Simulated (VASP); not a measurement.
# Cr (I4/mmm) in VASP: a series of runs, part 2 of 2

VASP 6.6.1.

### 3 Single point, PBEsol (biaxial strain in the a-b plane: -2.0 %, then relaxed in part)

File INCAR:

```
PREC = Accurate ; ENCUT = 520
EDIFF = 1E-6 ; ISMEAR = 0
SIGMA = 0.1 ; LREAL = False
LASPH = True ; NELM = 100
ALGO = Fast ; ISIF = 2
LWAVE = False ; LCHARG = False
GGA = PS ; NBANDS = 19
```

File KPOINTS:

```
Automatic mesh
0
Gamma
  14 14 14
```

File POSCAR:

```
Cr
1.0
    2.7580029521      0.0000000000      0.0000000000
    0.0000000000      2.7580029521      0.0000000000
    0.0000000000      0.0000000000      2.8497481846
Cr
2
Direct
    0.0000000000      0.0000000000      0.0000000000
    0.5000000000      0.5000000000      0.5000000000
```

Potentials or basis: VASP PAW PBE potentials, release 64 (Cr_pv).

Command:

```sh
$ cat potpaw_PBE.64/Cr_pv/POTCAR > POTCAR
$ mpirun -np 1 vasp_std > vasp.out
```

OUTCAR:

```text
PREC = Accurate
   ENCUT = 520
   EDIFF = 1E-6
   ISMEAR = 0
   LREAL = False
   LASPH = True
   NELM = 100
   ISIF = 2
   GGA = PS

 ion  position               nearest neighbor table
   1  0.000  0.000  0.000-   2 2.42   2 2.42   2 2.42   2 2.42   2 2.42   2 2.42   2 2.42   2 2.42

   2  0.500  0.500  0.500-   1 2.42   1 2.42   1 2.42   1 2.42   1 2.42   1 2.42   1 2.42   1 2.42

  LATTYP: Found a simple tetragonal cell.
 ALAT       =     2.7580029521
 C/A-ratio  =     1.0332650958

  Lattice vectors:

 A1 = (   2.7580029521,   0.0000000000,   0.0000000000)
 A2 = (   0.0000000000,   2.7580029521,   0.0000000000)
 A3 = (   0.0000000000,   0.0000000000,   2.8497481846)

Analysis of symmetry for initial positions (statically):
=====================================================================
 Subroutine PRICEL returns following result:

  LATTYP: Found a body centered tetragonal cell.
 ALAT       =     2.7580029521
 C/A-ratio  =     1.0332650958

  Lattice vectors:

 A1 = (  -1.3790014761,  -1.3790014761,  -1.4248740923)
 A2 = (   1.3790014761,   1.3790014761,  -1.4248740923)
[... 176 lines left out ...]
 Free energy of the ion-electron system (eV)
  ---------------------------------------------------
  ext. energy  EPLUGINS =         0.00000000
  ---------------------------------------------------
  free energy    TOTEN  =       -20.45703269 eV

  energy without entropy =      -20.45107710  energy(sigma->0) =      -20.45405489

 E-fermi :  11.7882     XC(G=0): -14.2121

 val. band max:       11.7806421568   @ k =   0.4286   0.0714   0.0714
 cond. band min:      11.7927191555   @ k =   0.4286   0.0714   0.0000
 fundamental gap:      0.0120769987
 Fermi energy:        11.7882113967

 k-point     1 :       0.0000    0.0000    0.0000
  band No.  band energies     occupation
      1     -31.5570      2.00000
      2     -31.4712      2.00000
      3     -31.4712      2.00000
      4     -30.7404      2.00000
      5     -30.7277      2.00000
      6     -30.7277      2.00000
[... 505 lines left out ...]
      6     -30.7865      2.00000
[... 11 lines left out ...]
     18      17.3585      0.00000
     19      18.8818      0.00000

 [... further k-points ...]
[... 5 lines left out ...]
  --------------------------------------------------------------------------------------
  -------------------------------------------------------------------------------------
  Total        1.6530247      1.6530247     -0.0748126      0.0000000      0.0000000      0.0000000
  in kB      122.1782722    122.1782722     -5.5295473      0.0000000      0.0000000      0.0000000
  external PRESSURE =      79.6089991 kB  Pullay stress =       0.0000000 kB

 VOLUME and BASIS-vectors are now :
 -----------------------------------------------------------------------------
  energy-cutoff  :      520.00
  volume of cell :       21.68
      direct lattice vectors                 reciprocal lattice vectors
     2.758002952  0.000000000  0.000000000     0.362581193  0.000000000  0.000000000
     0.000000000  2.758002952  0.000000000     0.000000000  0.362581193  0.000000000
     0.000000000  0.000000000  2.849748185     0.000000000  0.000000000  0.350908198

 POSITION                                       TOTAL-FORCE (eV/Angst)
 -----------------------------------------------------------------------------------
      0.00000      0.00000      0.00000        -0.000000     -0.000000     -0.000000
      1.37900      1.37900      1.42487         0.000000      0.000000      0.000000
 -----------------------------------------------------------------------------------
    total drift:                                0.000000      0.000000     -0.000000

  FREE ENERGIE OF THE ION-ELECTRON SYSTEM (eV)
  ---------------------------------------------------
  free  energy   TOTEN  =       -20.4570326852 eV

  energy  without entropy=      -20.4510770962  energy(sigma->0) =      -20.45405489
```

Run time: 47 s. Hardware: 1 thread of Intel Xeon 6975P-C (Granite Rapids), shared host; peak memory 0.21 GiB.

Results:

```yaml
Free_energy: -20.4570 eV
Pressure: 8.0 GPa
Band_gap_on_the_k_mesh: zero (band 12 reaches 13.19 eV, above the bottom of band 13 at 11.31 eV)
```

Levels at points of the mesh, in eV from the Fermi level:
```csv
k point,band 8,band 9,band 10,band 11,band 12,band 13,band 14,band 15,band 16,band 17
"(0.00, 0.00, 0.00)",-4.85,-4.73,-1.12,-1.12,-0.83,1.01,1.32,2.62,2.69,2.69
"(0.50, 0.00, 0.00)",-4.06,-2.05,-2.05,-0.65,-0.65,-0.41,-0.41,0.68,0.68,2.92
"(0.50, 0.50, 0.00)",-4.85,-2.95,-2.95,1.41,1.41,1.47,1.47,1.67,1.67,3.13
"(0.00, 0.00, 0.50)",-4.27,-2.15,-2.15,-0.36,-0.36,-0.36,-0.36,0.79,0.79,2.44
"(0.50, 0.00, 0.50)",-4.80,-2.61,-2.61,1.04,1.04,1.15,1.15,1.57,1.57,3.08
"(0.50, 0.50, 0.50)",-2.63,-2.47,-2.47,-2.47,-2.47,1.54,1.54,1.72,1.72,7.09
```

Caveat: the cell differs from its parent crystal (biaxial strain in the a-b plane: -2.0 %, then relaxed in part); the PAW data sets were made with another functional, which shifts forces and pressure a little; the run has no spin polarisation.

### 4 Single point, PBEsol (biaxial strain in the a-b plane: -2.0 %)

File INCAR:

```
  PREC = Accurate
  ENCUT = 520
  EDIFF = 1E-6
  ISMEAR = 0
  SIGMA = 0.1
  LREAL = F
  LASPH = T
  NELM = 80
  ALGO = Normal
  ISIF = 2
  LWAVE = F
  LCHARG = F
  GGA = PS
  NBANDS = 19
```

KPOINTS is that of step 3.

Edit POSCAR of step 3 so:

```diff
@@ -4,3 +4,3 @@
     0.0000000000      2.7580029521      0.0000000000
-    0.0000000000      0.0000000000      2.8497481846
+    0.0000000000      0.0000000000      2.8480601913
 Cr
```

Command:

```sh
$ cat potpaw_PBE.64/Cr_pv/POTCAR > POTCAR
$ mpirun -np 1 vasp_std > vasp.out
```

It took 29 s on 1 thread of Intel Xeon 6975P-C (Granite Rapids), shared host; peak memory 0.21 GiB.

Results (log left out):

```
Free energy            : -20.4571 eV
Pressure               : 8.2 GPa
Band gap on the k mesh : zero (band 12 reaches 13.20 eV, above the bottom of band 13 at 11.32 eV)
```

Stress tensor (GPa, compression positive):
```
12.42  0.00  0.00
 0.00 12.42  0.00
 0.00  0.00 -0.12
```

Levels at points of the mesh, in eV from the Fermi level:
```tsv
k point	band 8	band 9	band 10	band 11	band 12	band 13	band 14	band 15	band 16	band 17
(0.00, 0.00, 0.00)	-4.85	-4.73	-1.12	-1.12	-0.83	1.02	1.32	2.62	2.69	2.69
(0.50, 0.00, 0.00)	-4.06	-2.05	-2.05	-0.64	-0.64	-0.42	-0.42	0.68	0.68	2.92
(0.50, 0.50, 0.00)	-4.85	-2.95	-2.95	1.40	1.40	1.47	1.47	1.67	1.67	3.13
(0.00, 0.00, 0.50)	-4.26	-2.15	-2.15	-0.36	-0.36	-0.36	-0.36	0.79	0.79	2.45
(0.50, 0.00, 0.50)	-4.80	-2.61	-2.61	1.04	1.04	1.16	1.16	1.57	1.57	3.08
(0.50, 0.50, 0.50)	-2.63	-2.47	-2.47	-2.47	-2.47	1.54	1.54	1.72	1.72	7.09
```

Caveat: the cell differs from its parent crystal (biaxial strain in the a-b plane: -2.0 %); the PAW data sets were made with another functional, which shifts forces and pressure a little; the run has no spin polarisation. Spin polarisation is off, so any magnetic state and its effect on volume and gap are missing.

### 5 Single point, PBEsol (biaxial strain in the a-b plane: +2.0 %, then relaxed in part)

File INCAR:

```
SYSTEM = Cr
ALGO = Normal
EDIFF = 1E-6
ENCUT = 520
GGA = PS
ISIF = 2
ISMEAR = 0
LASPH = .True.
LCHARG = .True.
LELF = .True.
LREAL = .False.
LVHAR = .True.
LWAVE = .False.
NBANDS = 19
NELM = 80
PREC = Accurate
SIGMA = 0.1
```

File KPOINTS:

```
k-points
0
Gamma
  14 14 14
  0 0 0
```

File POSCAR:

```
Cr
1.0
    2.8705745011      0.0000000000      0.0000000000
    0.0000000000      2.8705745011      0.0000000000
    0.0000000000      0.0000000000      2.7836634278
Cr
2
Direct
    0.0000000000      0.0000000000      0.0000000000
    0.5000000000      0.5000000000      0.5000000000
```

Command:

```sh
$ cat potpaw_PBE.64/Cr_pv/POTCAR > POTCAR
$ mpirun -np 1 vasp_std > vasp.out
```

It took 32 s on 1 thread of Intel Xeon 6975P-C (Granite Rapids), shared host; peak memory 0.21 GiB.

Results (log left out):

```yaml
Free_energy: -20.4563 eV
Pressure: -8.0 GPa
Band_gap_on_the_k_mesh: zero (band 12 reaches 12.09 eV, above the bottom of band 13 at 10.42 eV)
```

Stress tensor (GPa, compression positive):
```
-11.67   0.00   0.00
  0.00 -11.67   0.00
  0.00   0.00  -0.53
```

Levels at points of the mesh, in eV from the Fermi level:
| k point | band 10 | band 11 | band 12 | band 13 | band 14 | band 15 |
| --- | --- | --- | --- | --- | --- | --- |
| (0.00, 0.00, 0.00) | -1.11 | -0.85 | -0.85 | 0.96 | 1.23 | 2.45 |
| (0.50, 0.00, 0.00) | -1.91 | -0.48 | -0.48 | -0.27 | -0.27 | 0.71 |
| (0.50, 0.50, 0.00) | -2.30 | 0.92 | 0.92 | 0.93 | 0.93 | 1.36 |
| (0.00, 0.00, 0.50) | -1.82 | -0.53 | -0.53 | -0.53 | -0.53 | 0.61 |
| (0.50, 0.00, 0.50) | -2.61 | 1.15 | 1.15 | 1.20 | 1.20 | 1.56 |
| (0.50, 0.50, 0.50) | -2.42 | -2.27 | -2.27 | 1.44 | 1.44 | 1.59 |

Caveat: the cell differs from its parent crystal (biaxial strain in the a-b plane: +2.0 %, then relaxed in part); the PAW data sets were made with another functional, which shifts forces and pressure a little; the run has no spin polarisation. Spin polarisation is off, so any magnetic state and its effect on volume and gap are missing.

### 6 Single point, PBEsol (biaxial strain in the a-b plane: +2.0 %)

File INCAR:

```
SYSTEM = Cr
ALGO = Fast ; EDIFF = 1E-6
ENCUT = 520 ; GGA = PS
ISIF = 2 ; ISMEAR = 0
LASPH = .TRUE. ; LCHARG = .FALSE.
LREAL = .FALSE. ; LWAVE = .FALSE.
NBANDS = 19 ; NELM = 80
PREC = Accurate ; SIGMA = 0.1
```

File KPOINTS:

```
k-points
0
G
  14 14 14
  0 0 0
```

Edit POSCAR of step 5 so:

```diff
@@ -4,3 +4,3 @@
     0.0000000000      2.8705745011      0.0000000000
-    0.0000000000      0.0000000000      2.7836634278
+    0.0000000000      0.0000000000      2.7805172619
 Cr
```

Potentials or basis: VASP PAW PBE potentials, release 64 (Cr_pv).

Command:

```sh
$ cat potpaw_PBE.64/Cr_pv/POTCAR > POTCAR
$ mpirun -np 1 vasp_std > vasp.out
```

OUTCAR:

```text
SYSTEM = Cr
   EDIFF = 1E-6
   ENCUT = 520
   GGA = PS
   ISIF = 2
   ISMEAR = 0
   LASPH = .TRUE.
   LREAL = .FALSE.
   NELM = 80
   PREC = Accurate

 ion  position               nearest neighbor table
   1  0.000  0.000  0.000-   2 2.46   2 2.46   2 2.46   2 2.46   2 2.46   2 2.46   2 2.46   2 2.46

   2  0.500  0.500  0.500-   1 2.46   1 2.46   1 2.46   1 2.46   1 2.46   1 2.46   1 2.46   1 2.46

  LATTYP: Found a simple tetragonal cell.
 ALAT       =     2.8705745011
 C/A-ratio  =     0.9686274510

  Lattice vectors:

 A1 = (   2.8705745011,   0.0000000000,   0.0000000000)
 A2 = (   0.0000000000,   2.8705745011,   0.0000000000)
 A3 = (   0.0000000000,   0.0000000000,   2.7805172619)

Analysis of symmetry for initial positions (statically):
=====================================================================
 Subroutine PRICEL returns following result:

  LATTYP: Found a body centered tetragonal cell.
 ALAT       =     2.8705745011
 C/A-ratio  =     0.9686274510

  Lattice vectors:

 A1 = (  -1.4352872506,  -1.4352872506,  -1.3902586310)
 A2 = (   1.4352872506,   1.4352872506,  -1.3902586310)
 A3 = (   1.4352872506,  -1.4352872506,   1.3902586310)

   2 primitive cells build up your supercell.

 Routine SETGRP: Setting up the symmetry group for a
 simple tetragonal supercell.

 Subroutine GETGRP returns: Found 16 space group operations
 (whereof 16 operations were pure point group operations)
 out of a pool of 16 trial point group operations.

The static configuration has the point symmetry D_4h.

Analysis of symmetry for dynamics (positions and initial velocities):
=====================================================================
 Subroutine PRICEL returns following result:

  LATTYP: Found a body centered tetragonal cell.
 ALAT       =     2.8705745011
 C/A-ratio  =     0.9686274510

  Lattice vectors:

[... 121 lines left out ...]
   PSTRESS=    0.0 pullay stress
   NELECT =      24.0000    total number of electrons
   NUPDOWN=      -1.0000    fix difference up-down
   EMIN   =  10.00;   EMAX   =-10.00  energy-range for DOS
   EFERMI =   0.00;   METHOD = LEGACY
   ISMEAR =     0;   SIGMA  =   0.10  broadening in eV -4-tet -1-fermi 0-gaus
   EFERMI_NEDOS =   21; number of points for ismear=-14 and -15
   IALGO  =     68    algorithm
   IMIX   =      4    mixing-type and parameters
     AMIX     =   0.40;   BMIX     =  1.00
     AMIX_MAG =   1.60;   BMIX_MAG =  1.00
  volume/ion in A,a.u.               =      11.46        77.31
  Fermi-wavevector in a.u.,A,eV,Ry     =   1.662612  3.141881 37.610281  2.764278
  Thomas-Fermi vector in A             =   2.749472
   LORBIT       =      0    0 simple, 1 ext, 2 COOP (PROOUT), +10 PAW based schemes
   GGA     = PS    functional components
   LHFCALC =     F    Hartree Fock is set to
   AEXX    =    0.0000 exact exchange contribution
   IVDW    =     0    specifies the selected vdW correction
   LEPSILON=     F    determine dielectric tensor
   LRPA    =     F    only Hartree local field effects (RPA)
 non-spin polarized calculation
 RMM-DIIS sequential band-by-band and
 Gauss-broadening in eV      SIGMA  =   0.10
  energy-cutoff  :      520.00
  volume of cell :       22.91
 maximum number of plane-waves:       634
 NGX is ok and might be reduce to    24
   NGX = 11   NGY = 11   NGZ = 11

 number of electron      23.9999996 magnetization

 Free energy of the ion-electron system (eV)
  ---------------------------------------------------
  ext. energy  EPLUGINS =         0.00000000
  ---------------------------------------------------
  free energy    TOTEN  =       -20.45631104 eV

  energy without entropy =      -20.45013070  energy(sigma->0) =      -20.45322087

 E-fermi :  10.9602     XC(G=0): -13.8823

 val. band max:       10.9578912745   @ k =   0.2857   0.0000   0.1429
 cond. band min:      10.9699594657   @ k =   0.1429   0.0000   0.5000
 fundamental gap:      0.0120681912
 Fermi energy:        10.9602445643

 k-point     1 :       0.0000    0.0000    0.0000
  band No.  band energies     occupation
      1     -32.3058      2.00000
      2     -32.3058      2.00000
      3     -32.2294      2.00000
      4     -31.6351      2.00000
      5     -31.6351      2.00000
      6     -31.6173      2.00000
[... 505 lines left out ...]
      6     -31.6681      2.00000
[... 11 lines left out ...]
     18      15.7018      0.00000
     19      18.0300      0.00000

 [... further k-points ...]
[... 5 lines left out ...]
  --------------------------------------------------------------------------------------
  -------------------------------------------------------------------------------------
  Total       -1.6414612     -1.6414612      0.0194275      0.0000000      0.0000000     -0.0000000
  in kB     -114.7831069   -114.7831069      1.3585125      0.0000000      0.0000000     -0.0000000
  external PRESSURE =     -76.0692338 kB  Pullay stress =       0.0000000 kB

 VOLUME and BASIS-vectors are now :
 -----------------------------------------------------------------------------
  energy-cutoff  :      520.00
  volume of cell :       22.91
      direct lattice vectors                 reciprocal lattice vectors
     2.870574501  0.000000000  0.000000000     0.348362322  0.000000000  0.000000000
     0.000000000  2.870574501  0.000000000     0.000000000  0.348362322  0.000000000
     0.000000000  0.000000000  2.780517262     0.000000000  0.000000000  0.359645313

 POSITION                                       TOTAL-FORCE (eV/Angst)
 -----------------------------------------------------------------------------------
      0.00000      0.00000      0.00000        -0.000000     -0.000000     -0.000000
      1.43529      1.43529      1.39026         0.000000      0.000000      0.000000
 -----------------------------------------------------------------------------------
    total drift:                                0.000000      0.000000     -0.000000

  FREE ENERGIE OF THE ION-ELECTRON SYSTEM (eV)
  ---------------------------------------------------
  free  energy   TOTEN  =       -20.4563110444 eV

  energy  without entropy=      -20.4501306976  energy(sigma->0) =      -20.45322087
```

Run time: 39 s. Hardware: 1 thread of Intel Xeon 6975P-C (Granite Rapids), shared host; peak memory 0.21 GiB.

Results:

```
Free energy            : -20.4563 eV
Pressure               : -7.6 GPa
Band gap on the k mesh : zero (band 12 reaches 12.11 eV, above the bottom of band 13 at 10.43 eV)
```

Stress tensor (GPa, compression positive):
```
-11.48   0.00   0.00
  0.00 -11.48   0.00
  0.00   0.00   0.14
```

Caveat: the cell differs from its parent crystal (biaxial strain in the a-b plane: +2.0 %); the PAW data sets were made with another functional, which shifts forces and pressure a little; the run has no spin polarisation.

### 7 Single point, PBEsol (biaxial strain in the a-b plane: +4.0 %, then relaxed in part)

File INCAR:

```
PREC = Accurate
ENCUT = 600
EDIFF = 1E-6
ISMEAR = 0
SIGMA = 0.1
LREAL = F
LASPH = T
NELM = 120
ALGO = Normal
ISIF = 2
LWAVE = F
LCHARG = F
GGA = PS
NBANDS = 21
GGA_COMPAT = F
```

File KPOINTS:

```
regular mesh
0
Gamma
  14 14 14
```

File POSCAR:

```
Cr
1.0
    2.9268602757      0.0000000000      0.0000000000
    0.0000000000      2.9268602757      0.0000000000
    0.0000000000      0.0000000000      2.7569456157
Cr
2
Direct
    0.0000000000      0.0000000000      0.0000000000
    0.5000000000      0.5000000000      0.5000000000
```

Potentials or basis: VASP PAW PBE potentials, release 64 (Cr_sv).

Command:

```sh
$ cat potpaw_PBE.64/Cr_sv/POTCAR > POTCAR
$ mpirun -np 1 vasp_std > vasp.out
```

Run time: 50 s. Hardware: 1 thread of Intel Xeon 6975P-C (Granite Rapids), shared host; peak memory 0.25 GiB.

The run converged. Its results:

```
Free energy            : -20.5480 eV
Pressure               : -16.6 GPa
Band gap on the k mesh : zero (band 14 reaches 14.58 eV, above the bottom of band 15 at 12.90 eV)
```

Stress tensor (GPa, compression positive):
```
-23.51   0.00   0.00
  0.00 -23.51   0.00
  0.00   0.00  -2.77
```

Levels at points of the mesh, in eV from the Fermi level:
| k point | band 11 | band 12 | band 13 | band 14 | band 15 | band 16 | band 17 | band 18 |
| --- | --- | --- | --- | --- | --- | --- | --- | --- |
| (0.00, 0.00, 0.00) | -4.13 | -1.19 | -0.68 | -0.68 | 0.81 | 1.34 | 2.39 | 2.39 |
| (0.50, 0.00, 0.00) | -1.83 | -1.83 | -0.49 | -0.49 | -0.09 | -0.09 | 0.77 | 0.77 |
| (0.50, 0.50, 0.00) | -1.98 | -1.98 | 0.66 | 0.66 | 0.75 | 0.75 | 1.26 | 1.26 |
| (0.00, 0.00, 0.50) | -1.65 | -1.65 | -0.58 | -0.58 | -0.58 | -0.58 | 0.57 | 0.57 |
| (0.50, 0.00, 0.50) | -2.57 | -2.57 | 1.11 | 1.11 | 1.21 | 1.21 | 1.69 | 1.69 |
| (0.50, 0.50, 0.50) | -2.38 | -2.38 | -2.11 | -2.11 | 1.35 | 1.35 | 1.63 | 1.63 |

Caveat: the cell differs from its parent crystal (biaxial strain in the a-b plane: +4.0 %, then relaxed in part); the PAW data sets were made with another functional, which shifts forces and pressure a little; the run has no spin polarisation. Spin polarisation is off, so any magnetic state and its effect on volume and gap are missing.

### 8 Summary

```csv
potentials or basis,cell,cutoff (eV),second run,gap on the mesh (eV),pressure (GPa)
"VASP PAW PBE potentials, release 64 (Cr_pv)","a = 2.702, b = 2.702, c = 2.889 Å, 2 atoms",520,-,none,17.8
"VASP PAW PBE potentials, release 64 (Cr_pv)","a = 2.758, b = 2.758, c = 2.850 Å, 2 atoms",520,-,none,8.0
"VASP PAW PBE potentials, release 64 (Cr_pv)","a = 2.758, b = 2.758, c = 2.848 Å, 2 atoms",520,-,none,8.2
"VASP PAW PBE potentials, release 64 (Cr_pv)","a = 2.871, b = 2.871, c = 2.784 Å, 2 atoms",520,-,none,-8.0
"VASP PAW PBE potentials, release 64 (Cr_pv)","a = 2.871, b = 2.871, c = 2.781 Å, 2 atoms",520,-,none,-7.6
"VASP PAW PBE potentials, release 64 (Cr_sv)","a = 2.927, b = 2.927, c = 2.757 Å, 2 atoms",600,valence_matched,none,-16.6
```

Alike in all rows: task single point; level PBEsol; no spin polarisation; k mesh 14 × 14 × 14; smearing gaussian 0.1 eV.

Caveats: the PAW data sets were made with another functional, which shifts forces and pressure a little; the run has no spin polarisation.

Total energies depend on the potentials used, so only differences within one code and one set of settings carry meaning.
